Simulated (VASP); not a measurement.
# BaTiP3 (Pm-3m) in VASP: single point with PBEsol

Aim: the single point of BaTiP3 with PBEsol.

Program: VASP 6.6.1. These are calculated values, not measurements. Logs are shortened: lines on timing, memory, paths and dates and some standing lists are left out, and cuts for length are marked.

## Step 1: The cell of the first run

It takes space group Pm-3m (No. 221, cubic). The conventional cell has a = 4.435 Å, b = 4.435 Å, c = 4.435 Å, α = 90.00°, β = 90.00°, γ = 90.00°. Within 4.1 Å of Ba (site symmetry m-3m) lie 12 P at 3.14 Å and 8 Ti at 3.84 Å. Ti (site symmetry m-3m) has 6 P at 2.22 Å within 2.9 Å. Within 2.9 Å of P (site symmetry 4/mmm) lie 2 Ti at 2.22 Å.

## Step 2: Single point, PBEsol

Input file POSCAR:

```
BaTiP3
1.0
    4.4348370000      0.0000000000      0.0000000000
    0.0000000000      4.4348370000      0.0000000000
    0.0000000000      0.0000000000      4.4348370000
Ba Ti P
1 1 3
Direct
    0.0000000000      0.0000000000      0.0000000000
    0.5000000000      0.5000000000      0.5000000000
    0.5000000000      0.5000000000      0.0000000000
    0.0000000000      0.5000000000      0.5000000000
    0.5000000000      0.0000000000      0.5000000000
```

Input file INCAR.step1:

```
SYSTEM = BaTiP3
ALGO = Normal
EDIFF = 1E-6
ENCUT = 400
GGA = PS
GGA_COMPAT = .FALSE.
ISIF = 2
ISMEAR = -1
LASPH = .TRUE.
LCHARG = .TRUE.
LMAXMIX = 4
LORBIT = 11
LREAL = .FALSE.
LWAVE = .FALSE.
NBANDS = 26
NEDOS = 2001
NELM = 120
PREC = Accurate
SIGMA = 0.1
```

Input file KPOINTS.step1:

```
k-points
0
G
  8 8 8
  0 0 0
```

Input file INCAR.step2:

```
SYSTEM = BaTiP3
ALGO = Normal
EDIFF = 1E-6
ENCUT = 400
GGA = PS
GGA_COMPAT = .FALSE.
ICHARG = 11
ISIF = 2
ISMEAR = -5
LASPH = .TRUE.
LCHARG = .FALSE.
LMAXMIX = 4
LORBIT = 11
LREAL = .FALSE.
LWAVE = .FALSE.
NBANDS = 26
NEDOS = 2001
NELM = 120
PREC = Accurate
SIGMA = 0.1
```

Input file KPOINTS.step2:

```
k-points
0
G
  12 12 12
  0 0 0
```

Potentials or basis: VASP PAW PBE potentials, release 64 (Ba_sv, Ti_sv, P).

Run with:

```sh
> cat potpaw_PBE.64/Ba_sv/POTCAR potpaw_PBE.64/Ti_sv/POTCAR potpaw_PBE.64/P/POTCAR > POTCAR
> cp INCAR.step1 INCAR
> cp KPOINTS.step1 KPOINTS
> mpirun -np 1 vasp_std > vasp.out
> cp INCAR.step2 INCAR
> cp KPOINTS.step2 KPOINTS
> mpirun -np 1 vasp_std > vasp.out
```

OUTCAR:

```text
SYSTEM = BaTiP3
   EDIFF = 1E-6
   ENCUT = 400
   GGA = PS
   ICHARG = 11
   ISIF = 2
   ISMEAR = -5
   LASPH = .TRUE.
   LORBIT = 11
   LREAL = .FALSE.
   NELM = 120
   PREC = Accurate

 ion  position               nearest neighbor table
   1  0.000  0.000  0.000-   3 3.14   4 3.14   5 3.14   4 3.14   5 3.14   3 3.14   4 3.14   4 3.14
                             3 3.14   5 3.14   5 3.14   3 3.14
   2  0.500  0.500  0.500-   3 2.22   4 2.22   5 2.22   3 2.22   5 2.22   4 2.22
   3  0.500  0.500  0.000-   2 2.22   2 2.22   1 3.14   1 3.14   1 3.14   1 3.14
   4  0.000  0.500  0.500-   2 2.22   2 2.22   1 3.14   1 3.14   1 3.14   1 3.14
   5  0.500  0.000  0.500-   2 2.22   2 2.22   1 3.14   1 3.14   1 3.14   1 3.14

  LATTYP: Found a simple cubic cell.
 ALAT       =     4.4348370000

  Lattice vectors:

 A1 = (   4.4348370000,   0.0000000000,   0.0000000000)
 A2 = (   0.0000000000,   4.4348370000,   0.0000000000)
 A3 = (   0.0000000000,   0.0000000000,   4.4348370000)

Analysis of symmetry for initial positions (statically):
=====================================================================
 Subroutine PRICEL returns:
 Original cell was already a primitive cell.

 Routine SETGRP: Setting up the symmetry group for a
 simple cubic supercell.

 Subroutine GETGRP returns: Found 48 space group operations
 (whereof 48 operations were pure point group operations)
 out of a pool of 48 trial point group operations.

The static configuration has the point symmetry O_h .

Analysis of symmetry for dynamics (positions and initial velocities):
=====================================================================
 Subroutine PRICEL returns:
 Original cell was already a primitive cell.

 Routine SETGRP: Setting up the symmetry group for a
 simple cubic supercell.

 Subroutine GETGRP returns: Found 48 space group operations
 (whereof 48 operations were pure point group operations)
 out of a pool of 48 trial point group operations.

The dynamic configuration has the point symmetry O_h .

 Subroutine INISYM returns: Found 48 space group operations
 (whereof 48 operations are pure point group operations),
 and found     1 'primitive' translations

----------------------------------------------------------------------------------------

                                     Primitive cell

  volume of cell :      87.2234

  direct lattice vectors                    reciprocal lattice vectors
     4.434837000  0.000000000  0.000000000     0.225487431  0.000000000  0.000000000
     0.000000000  4.434837000  0.000000000     0.000000000  0.225487431  0.000000000
     0.000000000  0.000000000  4.434837000     0.000000000  0.000000000  0.225487431

  length of vectors
     4.434837000  4.434837000  4.434837000     0.225487431  0.225487431  0.225487431

  position of ions in fractional coordinates (direct lattice)
     0.000000000  0.000000000  0.000000000
     0.500000000  0.500000000  0.500000000
     0.500000000  0.500000000  0.000000000
     0.000000000  0.500000000  0.500000000
     0.500000000  0.000000000  0.500000000

  ion indices of the primitive-cell ions
   primitive index   ion index
                 1           1
                 2           2
                 3           3
                 4           4
                 5           5

----------------------------------------------------------------------------------------

 KPOINTS: k-points

Automatic generation of k-mesh.
 Grid dimensions read from file:
 generate k-points for:   12   12   12

 Generating k-lattice:

  Cartesian coordinates                     Fractional coordinates (reciprocal lattice)
     0.018790619  0.000000000  0.000000000     0.083333333  0.000000000  0.000000000
     0.000000000  0.018790619  0.000000000     0.000000000  0.083333333  0.000000000
     0.000000000  0.000000000  0.018790619     0.000000000  0.000000000  0.083333333

  Length of vectors
     0.018790619  0.018790619  0.018790619

  Shift w.r.t. Gamma in fractional coordinates (k-lattice)
     0.000000000  0.000000000  0.000000000

 TETIRR: Found    854 inequivalent tetrahedra from    10368

 Subroutine IBZKPT returns following result:
 ===========================================

 Found     84 irreducible k-points:

 Following reciprocal coordinates:
            Coordinates               Weight
  0.000000  0.000000  0.000000      1.000000
  0.083333  0.000000  0.000000      6.000000
  0.166667  0.000000  0.000000      6.000000
  0.250000  0.000000  0.000000      6.000000
  0.333333  0.000000  0.000000      6.000000
  0.416667  0.000000  0.000000      6.000000
[... 16 lines left out ...]
  0.333333  0.333333  0.000000     12.000000
  0.416667  0.333333  0.000000     24.000000
 [... further k-points ...]
   k-points           NKPTS =     84   k-points in BZ     NKDIM =     84   number of bands    NBANDS=     26
   number of dos      NEDOS =   2001   number of ions     NIONS =      5
   total plane-waves  NPLWV =  27000
   dimension x,y,z NGX =    30 NGY =   30 NGZ =   30
   dimension x,y,z NGXF=    60 NGYF=   60 NGZF=   60
   ions per type =               1   1   3
   NGX,Y,Z   is equivalent  to a cutoff of  11.25, 11.25, 11.25 a.u.
   NGXF,Y,Z  is equivalent  to a cutoff of  22.49, 22.49, 22.49 a.u.
 SYSTEM =  BaTiP3
   PREC   = accura    normal or accurate (medium, high low for compatibility)
   ISTART =      0    job   : 0-new  1-cont  2-samecut
   ICHARG =     11    charge: 1-file 2-atom 10-const
   ISPIN  =      1    spin polarized calculation?
   LNONCOLLINEAR =      F non collinear calculations
   LSORBIT =      F    spin-orbit coupling
   LASPH  =      T    aspherical Exc in radial PAW
   ENCUT  =  400.0 eV  29.40 Ry    5.42 a.u.   7.23  7.23  7.23*2*pi/ulx,y,z
   NELM   =    120;   NELMIN=  2; NELMDL=  0     # of ELM steps
   EDIFF  = 0.1E-05   stopping-criterion for ELM
   LREAL  =      F    real-space projection
   EDIFFG = 0.1E-04   stopping-criterion for IOM
   NSW    =      0    number of steps for IOM
   IBRION =     -1    ionic relax: 0-MD 1-quasi-New 2-CG
   NFREE  =      0    steps in history (QN), initial steepest desc. (CG)
   ISIF   =      2    stress and relaxation
   ISYM   =      2    0-nonsym 1-usesym 2-fastsym
   POTIM  = 0.5000    time-step for ionic-motion
   TEBEG  =    0.0;   TEEND  =   0.0 temperature during run
   PSTRESS=    0.0 pullay stress
   NELECT =      37.0000    total number of electrons
   NUPDOWN=      -1.0000    fix difference up-down
   EMIN   =  10.00;   EMAX   =-10.00  energy-range for DOS
   EFERMI =   0.00;   METHOD = LEGACY
   ISMEAR =    -5;   SIGMA  =   0.10  broadening in eV -4-tet -1-fermi 0-gaus
   EFERMI_NEDOS =   21; number of points for ismear=-14 and -15
   IALGO  =     38    algorithm
   IMIX   =      4    mixing-type and parameters
     AMIX     =   0.40;   BMIX     =  1.00
     AMIX_MAG =   1.60;   BMIX_MAG =  1.00
  volume/ion in A,a.u.               =      17.44       117.72
  Fermi-wavevector in a.u.,A,eV,Ry     =   1.230074  2.324502 20.586716  1.513081
  Thomas-Fermi vector in A             =   2.364936
   LORBIT       =     11    0 simple, 1 ext, 2 COOP (PROOUT), +10 PAW based schemes
   GGA     = PS    functional components
   LHFCALC =     F    Hartree Fock is set to
   AEXX    =    0.0000 exact exchange contribution
   IVDW    =     0    specifies the selected vdW correction
   LEPSILON=     F    determine dielectric tensor
   LRPA    =     F    only Hartree local field effects (RPA)
 non-spin polarized calculation
 Fermi weights with tetrahedron method with Bloechl corrections
  energy-cutoff  :      400.00
  volume of cell :       87.22
 maximum number of plane-waves:      1622
 NGX is ok and might be reduce to    30

 number of electron      37.0000005 magnetization

 Free energy of the ion-electron system (eV)
  ---------------------------------------------------
  ext. energy  EPLUGINS =         0.00000000
  ---------------------------------------------------
  free energy    TOTEN  =       -29.57600906 eV

  energy without entropy =      -29.57600906  energy(sigma->0) =      -29.57600906

 E-fermi :   7.5382     XC(G=0): -11.2176

 val. band max:        7.6010469325   @ k =   0.2500   0.0833   0.0833
 cond. band min:       7.4907210568   @ k =   0.0833   0.0833   0.0000
 fundamental gap:     -0.1103258757
 Fermi energy:         7.5381979554

 k-point     1 :       0.0000    0.0000    0.0000
  band No.  band energies     occupation
      1     -48.1690      2.00000
      2     -24.7556      2.00000
      3     -24.7556      2.00000
      4     -24.7556      2.00000
      5     -19.4180      2.00000
      6      -4.9563      2.00000
[... 18 lines left out ...]
     25       9.7120      0.00000
     26      11.4908      0.00000

 k-point     2 :       0.0833    0.0000    0.0000
  band No.  band energies     occupation
      1     -48.1690      2.00000
      2     -24.7570      2.00000
      3     -24.7556      2.00000
      4     -24.7556      2.00000
      5     -19.4158      2.00000
      6      -5.2965      2.00000
[... 18 lines left out ...]
     25       9.6839      0.00000
     26      11.5872      0.00000

 k-point     3 :       0.1667    0.0000    0.0000
  band No.  band energies     occupation
      1     -48.1690      2.00000
      2     -24.7607      2.00000
      3     -24.7555      2.00000
      4     -24.7555      2.00000
      5     -19.4098      2.00000
      6      -5.6453      2.00000
[... 572 lines left out ...]
 k-point    23 :       0.3333    0.3333    0.0000
  band No.  band energies     occupation
      1     -48.1684      2.00000
      2     -24.7700      2.00000
      3     -24.7698      2.00000
      4     -24.7548      2.00000
      5     -19.3732      2.00000
      6      -5.8903      2.00000
[... 18 lines left out ...]
     25      12.7128      0.00000
     26      12.8000      0.00000

 k-point    24 :       0.4167    0.3333    0.0000
  band No.  band energies     occupation
      1     -48.1682      2.00000
      2     -24.7735      2.00000
      3     -24.7697      2.00000
      4     -24.7547      2.00000
      5     -19.3682      2.00000
      6      -5.9036      2.00000
[... 18 lines left out ...]
     25      12.8832      0.00000
     26      13.4132      0.00000

 [... further k-points ...]
[... 5 lines left out ...]
  --------------------------------------------------------------------------------------
  -------------------------------------------------------------------------------------
  Total       13.4053359     13.4053359     13.4053359      0.0000000      0.0000000     -0.0000000
  in kB      246.2381258    246.2381258    246.2381258      0.0000000      0.0000000     -0.0000000
  external PRESSURE =     246.2381258 kB  Pullay stress =       0.0000000 kB

 VOLUME and BASIS-vectors are now :
 -----------------------------------------------------------------------------
  energy-cutoff  :      400.00
  volume of cell :       87.22
      direct lattice vectors                 reciprocal lattice vectors
     4.434837000  0.000000000  0.000000000     0.225487431  0.000000000  0.000000000
     0.000000000  4.434837000  0.000000000     0.000000000  0.225487431  0.000000000
     0.000000000  0.000000000  4.434837000     0.000000000  0.000000000  0.225487431

 POSITION                                       TOTAL-FORCE (eV/Angst)
 -----------------------------------------------------------------------------------
      0.00000      0.00000      0.00000         0.000000      0.000000      0.000000
      2.21742      2.21742      2.21742         0.000000      0.000000      0.000000
      2.21742      2.21742      0.00000         0.000000      0.000000      0.000000
      0.00000      2.21742      2.21742         0.000000      0.000000      0.000000
      2.21742      0.00000      2.21742         0.000000      0.000000      0.000000
 -----------------------------------------------------------------------------------
    total drift:                                0.000000      0.000000      0.000000

  FREE ENERGIE OF THE ION-ELECTRON SYSTEM (eV)
  ---------------------------------------------------
  free  energy   TOTEN  =       -29.5760090592 eV

  energy  without entropy=      -29.5760090592  energy(sigma->0) =      -29.57600906

 total charge

# of ion       s       p       d       tot
------------------------------------------
    1        2.016   5.583   0.513   8.113
    2        2.262   6.320   2.411  10.992
    3        1.093   1.446   0.000   2.539
    4        1.093   1.446   0.000   2.539
    5        1.093   1.446   0.000   2.539
--------------------------------------------------
tot          7.557  16.241   2.924  26.722
```

Wall time 1.9 min (1 thread of Intel Xeon 8481C, shared host); peak memory 0.25 GiB.

Results:

```
Valence electrons inside the program's atomic spheres : Ba 8.11; Ti 10.99; P 2.54
```

Caveat: the PAW data sets were made with another functional, which shifts forces and pressure a little; spin-orbit coupling is left out, which moves the levels of the heavy elements; an odd number of electrons without spin polarisation forces a metal; a magnetic or distorted state may lie lower.
